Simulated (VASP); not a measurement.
## SiC: relaxation of cell and atoms with PBE+D3(BJ)

SiC:

```xyz
2
Lattice="0.0000 2.1800 2.1800 2.1800 0.0000 2.1800 2.1800 2.1800 0.0000" Properties=species:S:1:pos:R:3 pbc="T T T"
Si    0.0000    0.0000    0.0000
C     1.0900    1.0900    1.0900
```

```json
{
 "Program": "VASP 6.6.1",
 "Task": "relaxation of cell and atoms",
 "Functional": "PBE",
 "Dispersion": "D3(BJ)",
 "Potentials or basis": "VASP PAW PBE potentials, release 64 (Si, C)",
 "Cutoff": "600 eV",
 "k mesh": "10 × 10 × 10",
 "Occupations": "gaussian, width 0.02 eV",
 "Spin": "no spin polarisation",
 "Dipole correction": "no",
 "Further INCAR settings": "ALGO = Normal; EDIFF = 1e-07; IBRION = 2; EDIFFG = -0.002; NSW = 100; ISIF = 3"
}
```

- Relaxed volume: 10.27 Å³/atom
- Relaxed cell: a = 3.074 Å, b = 3.074 Å, c = 3.074 Å, α = 60.00°, β = 60.00°, γ = 60.00°
- Space group after relaxing (to 0.1 Å): F-43m (No. 216)
- Energy gained by relaxing: 0.5 meV/atom
- Ionic steps: 3
- Pressure after relaxing: 0.0 GPa
- Band gap on the k mesh: 1.35 eV (least direct gap 4.55 eV)
- Dispersion energy per atom: -0.303 eV

Step by step:
| step | energy change (eV) | largest force (eV/Å) | pressure (GPa) | volume (Å³) |
| --- | --- | --- | --- | --- |
| 1 | 0.0000 | 0.0000 | -1.89 | 20.72 |
| 2 | 0.0001 | 0.0000 | 2.03 | 20.36 |
| 3 | -0.0011 | 0.0000 | 0.01 | 20.54 |

Final structure:
```xyz
2
Lattice="0.0000 2.1737 2.1737 2.1737 0.0000 2.1737 2.1737 2.1737 0.0000" Properties=species:S:1:pos:R:3 pbc="T T T"
Si    0.0000    0.0000    0.0000
C     1.0868    1.0868    1.0868
```

Levels at points of the mesh, in eV from the valence-band top:
```
           k point  band 1  band 2  band 3  band 4  band 5  band 6  band 7  band 8
(0.00, 0.00, 0.00)  -15.46    0.00    0.00    0.00    6.32    7.36    7.36    7.36
(0.50, 0.00, 0.00)  -11.87   -8.57   -1.05   -1.05    5.50    7.26    7.26   10.10
(0.50, 0.50, 0.00)  -10.41   -7.82   -3.20   -3.20    1.35    4.35   14.12   14.12
```

It took 23 s on 1 thread of Intel(R) Xeon(R) Processor (Emerald Rapids), with other jobs on the host, peak memory 0.16 GiB.

A k mesh can miss the band edges.
